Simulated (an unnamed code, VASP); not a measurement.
# One calculation of CdSe, two programs

INCAR

```
SYSTEM = CdSe
PREC = Accurate
ENCUT = 600
EDIFF = 1E-6
ISMEAR = 0
SIGMA = 0.05
LREAL = .FALSE.
LASPH = .TRUE.
NELM = 80
ALGO = Normal
ISIF = 3
LWAVE = .FALSE.
LCHARG = .FALSE.
GGA = PE
IBRION = 2
NSW = 80
EDIFFG = -0.01
```

The input KPOINTS:

```
regular mesh
0
G
  10 10 6
  0 0 0
```

Contents of POSCAR:

```
CdSe
1.0
    4.3127807497      0.0000000000      0.0000000000
   -2.1563903749      3.7349776902      0.0000000000
    0.0000000000      0.0000000000      7.0385064835
Cd Se
2 2
Direct
    0.6666666667      0.3333333333      0.0000000000
    0.3333333333      0.6666666667      0.5000000000
    0.6666666667      0.3333333333      0.3750000000
    0.3333333333      0.6666666667      0.8750000000
```

Input for the unnamed code:

```yaml
crystal:
  lattice:
    - [4.3127807497, 0.0, 0.0]
    - [-2.1563903749, 3.7349776902, 0.0]
    - [0.0, 0.0, 7.0385064835]
  atoms:
    - { symbol: Cd, position: [0.6666666667, 0.3333333333, 0.0] }
    - { symbol: Cd, position: [0.3333333333, 0.6666666667, 0.5] }
    - { symbol: Se, position: [0.6666666667, 0.3333333333, 0.375] }
    - { symbol: Se, position: [0.3333333333, 0.6666666667, 0.875] }
basis:
  ecutwfc: 420
  ecutrho_ratio: 4
kpoints:
  mp_grid: { grid: [10, 10, 6] }
hamiltonian:
  xc: pbe
scf:
  occupations: { method: gaussian, width: 0.05 }
output:
  forces: true
  stress: true
  eigenvalues: true
relax:
  f_tol: 0.01
  max_steps: 60
  cell: { stress_tol: 0.04 }
```

Alike in both runs: task relaxation of cell and atoms; functional PBE; k mesh 10 × 10 × 6; occupations gaussian, width 0.05 eV; no spin polarisation.

|  | VASP | unnamed code |
| --- | --- | --- |
| version | VASP 6.6.1 | unnamed code |
| potentials or method | VASP PAW PBE potentials, release 64 (Cd, Se) | scalar-relativistic, plane waves, PAW |
| plane-wave cutoff (eV) | 600 | 420 |
| valence electrons in the cell | 36 | 72 |

```csv
,VASP,unnamed code,unnamed code less VASP
"gap on the k mesh at the Fermi level, each at its own relaxed structure (eV)",0.53,0.54,+0.015
relaxed volume (Å³/atom),29.90,29.76,-0.135
relaxed length of the cell vector where the two differ most in proportion (Å),7.171,7.154,-0.0166
```

VASP's potentials hold 36 valence electrons a cell and the unnamed code's 72, so a difference there can come from the potentials and not from the codes.

Run times:

- unnamed code: 29 s of wall time on 4 threads of an Arm Neoverse V2, started by `dft run input.yaml --threads 4 --pin off --max-ram 7168MiB --backend cpu --events-out ev --progress --plain --runs-dir out`.

Each time is that of a single run on a shared host, so it is rough. The unnamed code's time covers its whole relaxation, of 5 steps. The unnamed code was a development build. These times show the scale of the cost.
